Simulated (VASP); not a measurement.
# NbSi31 (a cell with a defect) in VASP: relaxation of the atoms with PBEsol

Aim: the relaxation of the atoms of NbSi31 (a cell with a defect) with PBEsol.

Program: VASP 6.6.1. These are calculated values, not measurements. Logs are shortened: lines on timing, memory, paths and dates and some standing lists are left out, and cuts for length are marked.

## Step 1: The cell of the first run

The cell holds a defect, 32 atoms: a = 9.412 Å, b = 9.412 Å, c = 9.412 Å, α = 109.47°, β = 109.47°, γ = 109.47°.

## Step 2: Relaxation of the atoms, PBEsol

Contents of INCAR:

```
  ALGO = Normal
  EDIFF = 1E-7
  EDIFFG = -0.03
  ENCUT = 520
  GGA = PS
  IBRION = 2
  ISIF = 2
  ISMEAR = 0
  KPAR = 2
  LASPH = T
  LCHARG = F
  LREAL = Auto
  LWAVE = F
  NELECT = 136.0
  NELM = 60
  NSW = 60
  PREC = Accurate
  SIGMA = 0.02
```

Contents of KPOINTS:

```
Automatic mesh
0
Gamma
  2 2 2
  0.5 0.5 0.5
```

Contents of POSCAR:

```
NbSi31
1.0
    5.4338340902     -5.4338340902      5.4338340902
   -5.4338340902      5.4338340902      5.4338340902
   -5.4338340902     -5.4338340902     -5.4338340902
Nb Si
1 31
Direct
    0.2500000000      0.0000000000      0.5000000000
    0.5013765429      0.0000000000      0.2466789628
    0.7500000000      0.0000000000      0.0000000000
   -0.0033210372      0.2513765429      0.5000000000
    0.2500000000      0.2513765429      0.2466789628
   -0.0033210372      0.0000000000      0.7513765429
    0.7500000000      0.5000000000      0.5000000000
    0.5033210372      0.2533210372      0.0046975801
    0.7546975801      0.2533210372      0.7533210372
   -0.0013765429      0.4953024199      0.2486234571
    0.5013765429      0.7466789628      0.5000000000
    0.2500000000      0.5000000000      0.0000000000
    0.7453024199      0.7486234571      0.2486234571
    0.5033210372      0.5046975801      0.7533210372
   -0.0013765429      0.7486234571     -0.0046975801
    0.2500000000      0.7466789628      0.7513765429
    0.2500000000      0.0000000000      0.7647744540
    0.5147744540      0.0000000000      0.5000000000
    0.7508181556      0.0000000000      0.2487446873
    0.0020734683      0.2512553127      0.7512553127
    0.2500000000      0.2647744540      0.5000000000
   -0.0012553127      0.0000000000      0.0008181556
    0.7491818444      0.4991818444      0.7479265317
    0.5012553127      0.2512553127      0.2520734683
    0.7491818444      0.2479265317     -0.0008181556
   -0.0012553127      0.5008181556      0.5000000000
    0.5012553127      0.7520734683      0.7512553127
    0.2500000000      0.5008181556      0.2487446873
    0.7508181556      0.7487446873      0.5000000000
    0.4979265317      0.4991818444     -0.0008181556
   -0.0147744540      0.7352255460      0.2352255460
    0.2500000000      0.7487446873      0.0008181556
```

Potentials or basis: VASP PAW PBE potentials, release 64 (Nb_sv, Si).

Launch:

```sh
> cat potpaw_PBE.64/Nb_sv/POTCAR potpaw_PBE.64/Si/POTCAR > POTCAR
> mpirun -np 4 vasp_std > vasp.out
```

OUTCAR:

```text
EDIFF = 1E-7
   EDIFFG = -0.03
   ENCUT = 520
   GGA = PS
   IBRION = 2
   ISIF = 2
   ISMEAR = 0
   LASPH = T
   LREAL = Auto
   NELECT = 136.0
   NELM = 60
   NSW = 60
   PREC = Accurate

 ion  position               nearest neighbor table
   1  0.250  0.000  0.500-  17 2.49  18 2.49  21 2.49  31 2.49
   2  0.501  0.000  0.247-  19 2.34  18 2.35  32 2.35  24 2.35
   3  0.750  0.000  0.000-  19 2.34  22 2.34  27 2.34  25 2.34
   4  0.997  0.251  0.500-  26 2.34  21 2.35  19 2.35  20 2.35
   5  0.250  0.251  0.247-  28 2.34  21 2.35  22 2.35  24 2.35
   6  0.997  0.000  0.751-  22 2.34  17 2.35  29 2.35  20 2.35
[... 24 lines left out ...]
  31  0.985  0.735  0.235-  10 2.35  13 2.35  15 2.35   1 2.49
  32  0.250  0.749  0.001-  12 2.34  16 2.34  15 2.35   2 2.35

  LATTYP: Found a body centered cubic cell.
 ALAT       =    10.8676681804

  Lattice vectors:

 A1 = (   5.4338340902,  -5.4338340902,   5.4338340902)
 A2 = (  -5.4338340902,   5.4338340902,   5.4338340902)
 A3 = (  -5.4338340902,  -5.4338340902,  -5.4338340902)

Analysis of symmetry for initial positions (statically):
=====================================================================
 Subroutine PRICEL returns:
 Original cell was already a primitive cell.

 Routine SETGRP: Setting up the symmetry group for a
 body centered cubic supercell.

 Subroutine GETGRP returns: Found 24 space group operations
 (whereof  2 operations were pure point group operations)
 out of a pool of 48 trial point group operations.

The static configuration has the point symmetry C_1h.
 The point group associated with its full space group is T_d .

Analysis of symmetry for dynamics (positions and initial velocities):
=====================================================================
 Subroutine PRICEL returns:
 Original cell was already a primitive cell.

 Routine SETGRP: Setting up the symmetry group for a
 body centered cubic supercell.

 Subroutine GETGRP returns: Found 24 space group operations
 (whereof  2 operations were pure point group operations)
 out of a pool of 48 trial point group operations.

The dynamic configuration has the point symmetry C_1h.
 The point group associated with its full space group is T_d .

 Subroutine INISYM returns: Found 24 space group operations
 (whereof  2 operations are pure point group operations),
 and found     1 'primitive' translations

----------------------------------------------------------------------------------------

                                     Primitive cell

  volume of cell :     641.7696

  direct lattice vectors                    reciprocal lattice vectors
     5.433834090 -5.433834090  5.433834090     0.000000000 -0.092016059  0.092016059
    -5.433834090  5.433834090  5.433834090    -0.092016059  0.000000000  0.092016059
    -5.433834090 -5.433834090 -5.433834090    -0.092016059 -0.092016059  0.000000000

  length of vectors
     9.411676724  9.411676724  9.411676724     0.130130359  0.130130359  0.130130359

  position of ions in fractional coordinates (direct lattice)
     0.250000000  0.000000000  0.500000000
     0.501376543  0.000000000  0.246678963
     0.750000000  0.000000000  0.000000000
     0.996678963  0.251376543  0.500000000
     0.250000000  0.251376543  0.246678963
     0.996678963  0.000000000  0.751376543
[... 24 lines left out ...]
     0.985225546  0.735225546  0.235225546
     0.250000000  0.748744687  0.000818156

  ion indices of the primitive-cell ions
   primitive index   ion index
                 1           1
                 2           2
                 3           3
                 4           4
                 5           5
                 6           6
[... 24 lines left out ...]
                31          31
                32          32

----------------------------------------------------------------------------------------

 KPOINTS: Automatic mesh

Automatic generation of k-mesh.
 Grid dimensions read from file:
 generate k-points for:    2    2    2

 Generating k-lattice:

  Cartesian coordinates                     Fractional coordinates (reciprocal lattice)
     0.000000000 -0.046008030  0.046008030     0.500000000  0.000000000  0.000000000
    -0.046008030  0.000000000  0.046008030     0.000000000  0.500000000  0.000000000
    -0.046008030 -0.046008030  0.000000000     0.000000000  0.000000000  0.500000000

  Length of vectors
     0.065065180  0.065065180  0.065065180

  Shift w.r.t. Gamma in fractional coordinates (k-lattice)
     0.500000000  0.500000000  0.500000000

 Subroutine IBZKPT returns following result:
 ===========================================

 Found      2 irreducible k-points:

 Following reciprocal coordinates:
            Coordinates               Weight
  0.250000  0.250000  0.250000      2.000000
 -0.250000  0.250000  0.250000      6.000000
   k-points           NKPTS =      2   k-points in BZ     NKDIM =      2   number of bands    NBANDS=     86
   number of dos      NEDOS =    301   number of ions     NIONS =     32
   total plane-waves  NPLWV = 343000
   dimension x,y,z NGX =    70 NGY =   70 NGZ =   70
   dimension x,y,z NGXF=   140 NGYF=  140 NGZF=  140
   ions per type =               1  31
   NGX,Y,Z   is equivalent  to a cutoff of  12.36, 12.36, 12.36 a.u.
   NGXF,Y,Z  is equivalent  to a cutoff of  24.73, 24.73, 24.73 a.u.
 SYSTEM =  unknown system
   PREC   = accura    normal or accurate (medium, high low for compatibility)
   ISTART =      0    job   : 0-new  1-cont  2-samecut
   ICHARG =      2    charge: 1-file 2-atom 10-const
   ISPIN  =      1    spin polarized calculation?
   LNONCOLLINEAR =      F non collinear calculations
   LSORBIT =      F    spin-orbit coupling
   LASPH  =      T    aspherical Exc in radial PAW
   ENCUT  =  520.0 eV  38.22 Ry    6.18 a.u.  17.50 17.50 17.50*2*pi/ulx,y,z
   NELM   =     60;   NELMIN=  2; NELMDL= -5     # of ELM steps
   EDIFF  = 0.1E-06   stopping-criterion for ELM
   LREAL  =      T    real-space projection
   EDIFFG = -.3E-01   stopping-criterion for IOM
   NSW    =     60    number of steps for IOM
   IBRION =      2    ionic relax: 0-MD 1-quasi-New 2-CG
   NFREE  =      1    steps in history (QN), initial steepest desc. (CG)
   ISIF   =      2    stress and relaxation
   ISYM   =      2    0-nonsym 1-usesym 2-fastsym
   POTIM  = 0.5000    time-step for ionic-motion
   TEBEG  =    0.0;   TEEND  =   0.0 temperature during run
   PSTRESS=    0.0 pullay stress
   NELECT =     136.0000    total number of electrons
   NUPDOWN=      -1.0000    fix difference up-down
   EMIN   =  10.00;   EMAX   =-10.00  energy-range for DOS
   EFERMI =   0.00;   METHOD = LEGACY
   ISMEAR =     0;   SIGMA  =   0.02  broadening in eV -4-tet -1-fermi 0-gaus
   EFERMI_NEDOS =   21; number of points for ismear=-14 and -15
   IALGO  =     38    algorithm
   IMIX   =      4    mixing-type and parameters
     AMIX     =   0.40;   BMIX     =  1.00
     AMIX_MAG =   1.60;   BMIX_MAG =  1.00
  volume/ion in A,a.u.               =      20.06       135.34
  Fermi-wavevector in a.u.,A,eV,Ry     =   0.976026  1.844422 12.961276  0.952627
  Thomas-Fermi vector in A             =   2.106612
   LORBIT       =      0    0 simple, 1 ext, 2 COOP (PROOUT), +10 PAW based schemes
   GGA     = PS    functional components
   LHFCALC =     F    Hartree Fock is set to
   AEXX    =    0.0000 exact exchange contribution
   IVDW    =     0    specifies the selected vdW correction
   LEPSILON=     F    determine dielectric tensor
   LRPA    =     F    only Hartree local field effects (RPA)
 conjugate gradient relaxation of ions
 non-spin polarized calculation
 Gauss-broadening in eV      SIGMA  =   0.02
  energy-cutoff  :      520.00
  volume of cell :      641.77
 maximum number of plane-waves:     17304
 NGX is ok and might be reduce to    70

--------------------------------------- Ionic step        1  -------------------------------------------

 number of electron     135.9999998 magnetization

 Free energy of the ion-electron system (eV)
  ---------------------------------------------------
  ext. energy  EPLUGINS =         0.00000000
  ---------------------------------------------------
  free energy    TOTEN  =      -191.44397660 eV

  energy without entropy =     -191.44397660  energy(sigma->0) =     -191.44397660

------------------------ aborting loop because EDIFF is reached ----------------------------------------

  FORCE on cell =-STRESS in cart. coord.  units (eV):
  Direction    XX          YY          ZZ          XY          YZ          ZX
  --------------------------------------------------------------------------------------
  -------------------------------------------------------------------------------------
  Total       -4.0253926     -4.0253926     -4.0253926     -0.0000000      0.0000000      0.0000000
  in kB      -10.0493904    -10.0493904    -10.0493904     -0.0000000      0.0000000      0.0000000
  external PRESSURE =     -10.0493904 kB  Pullay stress =       0.0000000 kB
[... 183 lines left out ...]
  energy  without entropy=     -191.4520008257  energy(sigma->0) =     -191.45200083

--------------------------------------- Ionic step        4  -------------------------------------------

 number of electron     135.9999998 magnetization

 Free energy of the ion-electron system (eV)
  ---------------------------------------------------
  ext. energy  EPLUGINS =         0.00000000
  ---------------------------------------------------
  free energy    TOTEN  =      -191.45361408 eV

  energy without entropy =     -191.45361408  energy(sigma->0) =     -191.45361408

 E-fermi :   5.2973     XC(G=0):  -9.5959

 val. band max:        5.1569812856   @ k =  -0.2500   0.2500   0.2500
 cond. band min:       5.7385010702   @ k =   0.2500   0.2500   0.2500
 fundamental gap:      0.5815197846
 Fermi energy:         5.2972667686

 k-point     1 :       0.2500    0.2500    0.2500
  band No.  band energies     occupation
      1     -49.2644      2.00000
      2     -25.3834      2.00000
      3     -25.3834      2.00000
      4     -25.3834      2.00000
      5      -5.3067      2.00000
      6      -5.3067      2.00000
[... 72 lines left out ...]
     79       7.4589      0.00000
     80       7.5071      0.00000

 k-point     2 :      -0.2500    0.2500    0.2500
  band No.  band energies     occupation
      1     -49.2644      2.00000
      2     -25.3834      2.00000
      3     -25.3834      2.00000
      4     -25.3834      2.00000
      5      -5.7698      2.00000
      6      -4.7856      2.00000
[... 72 lines left out ...]
     79       7.9845      0.00000
     80       8.0964      0.00000
 [bands above 80 left out]

------------------------ aborting loop because EDIFF is reached ----------------------------------------

  FORCE on cell =-STRESS in cart. coord.  units (eV):
  Direction    XX          YY          ZZ          XY          YZ          ZX
  --------------------------------------------------------------------------------------
  -------------------------------------------------------------------------------------
  Total       -4.2159252     -4.2159252     -4.2159252     -0.0000000      0.0000000     -0.0000000
  in kB      -10.5250548    -10.5250548    -10.5250548     -0.0000000      0.0000000     -0.0000000
  external PRESSURE =     -10.5250548 kB  Pullay stress =       0.0000000 kB
[... 47 lines left out ...]
  FREE ENERGIE OF THE ION-ELECTRON SYSTEM (eV)
  ---------------------------------------------------
  free  energy   TOTEN  =      -191.4536140773 eV

  energy  without entropy=     -191.4536140773  energy(sigma->0) =     -191.45361408

 reached required accuracy - stopping structural energy minimisation
```

It took 2.8 min on 4 MPI ranks of Intel Xeon 6975P-C (Granite Rapids), shared host; peak memory 0.48 GiB.

What came out:

- Free energy: -191.4536 eV
- Energy gained by relaxing: 0.3 meV/atom
- Ionic steps: 4
- Largest force after relaxing: 0.027 eV/Å

Forces on the atoms (eV/Å):
```
Nb   0.000  0.000  0.000
Si   0.006  0.011  0.006
Si   0.000  0.000  0.000
Si  -0.006  0.006 -0.011
Si   0.011  0.006  0.006
Si  -0.006  0.011 -0.006
Si   0.000  0.000  0.000
Si  -0.006 -0.006  0.011
Si  -0.011 -0.006  0.006
Si   0.006 -0.011 -0.006
Si   0.006 -0.006 -0.011
Si   0.000  0.000  0.000
Si  -0.011  0.006 -0.006
Si  -0.006 -0.011  0.006
Si   0.006  0.006  0.011
Si   0.011 -0.006 -0.006
Si  -0.008 -0.008 -0.008
Si   0.008 -0.008  0.008
Si  -0.005  0.026 -0.005
Si  -0.026  0.005 -0.005
Si  -0.008  0.008  0.008
Si   0.005  0.026  0.005
Si  -0.005 -0.005  0.026
Si   0.005  0.005  0.026
Si  -0.005 -0.026  0.005
Si   0.005 -0.005 -0.026
Si   0.005 -0.026 -0.005
Si   0.026 -0.005 -0.005
Si  -0.005  0.005 -0.026
Si  -0.026 -0.005  0.005
Si   0.008  0.008 -0.008
Si   0.026  0.005  0.005
```

Step by step:
```
step  energy change (eV)  largest force (eV/Å)  pressure (GPa)
   1              0.0000                0.1542           -1.00
   2             -0.0079                0.0630           -1.04
   3             -0.0080                0.0532           -1.04
   4             -0.0096                0.0274           -1.05
```

Final structure:
```
Nb Si
1.0
     5.43383   -5.43383    5.43383
    -5.43383    5.43383    5.43383
    -5.43383   -5.43383   -5.43383
Nb Si
1 31
Direct
  0.25000 0.00000 0.50000
  0.50073 0.00000 0.24601
  0.75000 0.00000 0.00000
  0.99601 0.25073 0.50000
  0.25000 0.25073 0.24601
  0.99601 0.00000 0.75073
  0.75000 0.50000 0.50000
  0.50399 0.25399 0.00471
  0.75471 0.25399 0.75399
  0.99927 0.49529 0.24927
  0.50073 0.74601 0.50000
  0.25000 0.50000 0.00000
  0.74529 0.74927 0.24927
  0.50399 0.50471 0.75399
  0.99927 0.74927 0.99529
  0.25000 0.74601 0.75073
  0.25000 0.00000 0.76606
  0.51606 0.00000 0.50000
  0.75095 0.00000 0.24891
  0.00204 0.25109 0.75109
  0.25000 0.26606 0.50000
  0.99891 0.00000 0.00095
  0.74905 0.49905 0.74796
  0.50109 0.25109 0.25204
  0.74905 0.24796 0.99905
  0.99891 0.50095 0.50000
  0.50109 0.75204 0.75109
  0.25000 0.50095 0.24891
  0.75095 0.74891 0.50000
  0.49796 0.49905 0.99905
  0.98394 0.73394 0.23394
  0.25000 0.74891 0.00095
```

Levels at points of the mesh, in eV from the Fermi level:
| k point | band 64 | band 65 | band 66 | band 67 | band 68 | band 69 | band 70 | band 71 | band 72 | band 73 |
| --- | --- | --- | --- | --- | --- | --- | --- | --- | --- | --- |
| (0.25, 0.25, 0.25) | -0.26 | -0.26 | -0.20 | -0.20 | -0.20 | 0.44 | 0.44 | 1.80 | 1.80 | 1.80 |

Caveat: the cell carries a net charge on a neutralising background, which shifts energy and pressure; the cell is charged against a uniform background, so pressure and absolute levels hang on convention; the PAW data sets were made with another functional, which shifts forces and pressure a little.
